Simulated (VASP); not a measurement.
Input of a VASP 6.6.1 run:

Contents of INCAR:

```
SYSTEM = Pd
  PREC = Accurate
  ENCUT = 500
  EDIFF = 1E-7
  ISMEAR = -1
  SIGMA = 0.05
  LREAL = .False.
  LASPH = .True.
  NELM = 120
  ALGO = Normal
  ISIF = 3
  LWAVE = .False.
  LCHARG = .False.
  GGA = PS
  IBRION = 2
  NSW = 80
  EDIFFG = -0.02
  GGA_COMPAT = .False.
  NELMIN = 4
```

The input KPOINTS:

```
Automatic mesh
0
Gamma
  18 18 18
  0 0 0
```

File POSCAR:

```
Pd
1.0
    0.0000000000      1.9465000000      1.9465000000
    1.9465000000      0.0000000000      1.9465000000
    1.9465000000      1.9465000000      0.0000000000
Pd
1
Direct
    0.0000000000      0.0000000000      0.0000000000
```

Potentials or basis: VASP PAW PBE potentials, release 64 (Pd).

Launch:

```bash
$ cat potpaw_PBE.64/Pd/POTCAR > POTCAR
$ mpirun -np 1 vasp_std > vasp.out
```

**Question.** Predict the band gap on the k mesh.

**Answer.** Zero (bands 5 and 6 overlap by 1.63 eV).

**Question.** Predict the space group after relaxing (to 0.1 Å).

**Answer.** Fm-3m (No. 225).

**Question.** What does it give for the relaxed cell?

**Answer.** a = 2.739 Å, b = 2.739 Å, c = 2.739 Å, α = 60.00°, β = 60.00°, γ = 60.00°.

**Question.** Predict the relaxed volume.

**Answer.** 14.53 Å³/atom.

Final structure:
```
Pd
1.0
     0.00000    1.93674    1.93674
     1.93674    0.00000    1.93674
     1.93674    1.93674    0.00000
Pd
1
Cartesian
  0.0000 0.0000 0.0000
```

Caveat: the PAW data sets were made with another functional, which shifts forces and pressure a little.

Run time: the PBEsol cell relaxation behind this needed 34 s of wall time on one MPI rank of Intel Xeon (Emerald Rapids). The host was shared with other jobs, which can slow a run.
